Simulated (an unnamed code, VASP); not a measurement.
**Two plane-wave programs on BN**

The input INCAR:

```
PREC = Accurate
ENCUT = 520
EDIFF = 1E-8
ISMEAR = -1
SIGMA = 0.02
LREAL = False
LASPH = True
NELM = 120
ALGO = Normal
ISIF = 2
LWAVE = False
LCHARG = False
GGA = PS
LEFG = True
NBANDS = 11
GGA_COMPAT = False
```

KPOINTS

```
Automatic mesh
0
Gamma
  11 11 11
```

The input POSCAR:

```
BN
1.0
    0.0000000000      1.7830713297      1.7830713297
    1.7830713297      0.0000000000      1.7830713297
    1.7830713297      1.7830713297      0.0000000000
B N
1 1
Direct
    0.0000000000      0.0000000000      0.0000000000
    0.7500000000      0.7500000000      0.7500000000
```

Input for the unnamed code:

```yaml
crystal:
  lattice:
    - [0.0, 1.7830713297, 1.7830713297]
    - [1.7830713297, 0.0, 1.7830713297]
    - [1.7830713297, 1.7830713297, 0.0]
  atoms:
    - { symbol: B, position: [0.0, 0.0, 0.0] }
    - { symbol: "N", position: [0.75, 0.75, 0.75] }
kpoints:
  mp_grid: { grid: [11, 11, 11] }
scf:
  occupations: { method: fermi_dirac, width: 0.02 }
hamiltonian:
  xc: pbesol
  pseudopotentials: { kind: paw }
output:
  forces: true
  stress: true
  eigenvalues: true
  efg: { contact_densities: true }
```

Change from the starting cell: functional pbesol, volume scaled by 0.96, PAW files.

Alike in both runs: task electric field gradients; functional PBEsol; k mesh 11 × 11 × 11; occupations fermi-dirac, width 0.02 eV; no spin polarisation.

|  | VASP | unnamed code |
| --- | --- | --- |
| version | VASP 6.6.1 | unnamed code |
| potentials or method | VASP PAW PBE potentials, release 64 (B, N) | PAW with the unnamed code's default frozen-core files, scalar-relativistic |
| plane-wave cutoff (eV) | 520 | 420 |
| valence electrons in the cell | 8 | 8 |

```csv
,VASP,unnamed code,unnamed code less VASP
gap on the k mesh at the Fermi level (eV),4.43,4.44,+0.011
pressure (GPa),14.3,13.5,-0.76
```

VASP's potentials were made for PBE, not for PBEsol. With one functional, cell and mesh, what is left measures potentials, basis and numerics.
